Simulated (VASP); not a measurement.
**Zn3CdTe4: single point with PBE**

Zn3CdTe4:

```
Zn Cd Te
1.0
     4.43188    0.00000    0.00000
    -2.21594    3.83812    0.00000
     0.00000    0.00000   14.64923
Zn Cd Te
3 1 4
Direct
  0.33333 0.66667 0.50017
  0.66667 0.33333 0.25721
  0.66667 0.33333 0.74247
  0.33333 0.66667 0.00345
  0.33333 0.66667 0.19781
  0.33333 0.66667 0.68336
  0.66667 0.33333 0.44045
  0.66667 0.33333 0.92507
```

| Item | Value |
| --- | --- |
| Program | VASP 6.6.1 |
| Task | single point |
| Functional | PBE |
| Potentials or basis | VASP PAW PBE potentials, release 64 (Zn, Cd, Te) |
| Cutoff | 520 eV |
| k mesh | 6 × 6 × 2 |
| Occupations | gaussian, width 0.1 eV |
| Spin | no spin polarisation |
| Dipole correction | no |
| Further INCAR settings | ALGO = Normal; EDIFF = 1e-07; NBANDS = 46 |

```yaml
Pressure: 0.1 GPa
Largest_force: 0.010 eV/Å
Band_gap_on_the_k_mesh: 0.77 eV
```

Forces on the atoms (eV/Å):
```
Zn   0.000  0.000 -0.002
Zn   0.000  0.000 -0.002
Zn   0.000  0.000 -0.001
Cd   0.000  0.000  0.004
Te   0.000  0.000  0.007
Te   0.000  0.000  0.001
Te   0.000  0.000  0.003
Te   0.000  0.000 -0.010
```

Levels at points of the mesh, in eV from the valence-band top:
```tsv
k point	band 32	band 33	band 34	band 35	band 36	band 37	band 38	band 39	band 40	band 41
(0.00, 0.00, 0.00)	-0.45	-0.45	-0.24	0.00	0.00	0.77	1.34	1.72	2.36	4.22
(0.50, 0.00, 0.00)	-1.66	-1.66	-1.60	-1.41	-0.83	1.92	1.96	2.20	2.58	3.45
(0.00, 0.00, 0.50)	-0.78	-0.33	-0.33	-0.05	-0.05	1.33	1.55	1.71	2.21	4.19
(0.50, 0.00, 0.50)	-1.83	-1.44	-1.41	-1.20	-0.93	1.92	1.99	2.05	2.43	3.92
```

Run time: 2.5 min on 1 thread of Intel Xeon 8481C, with other jobs on the host, peak memory 0.46 GiB.

Caveat: semilocal functionals underestimate gaps, and a narrow one can read as zero; spin-orbit coupling is left out, which moves the levels of the heavy elements.
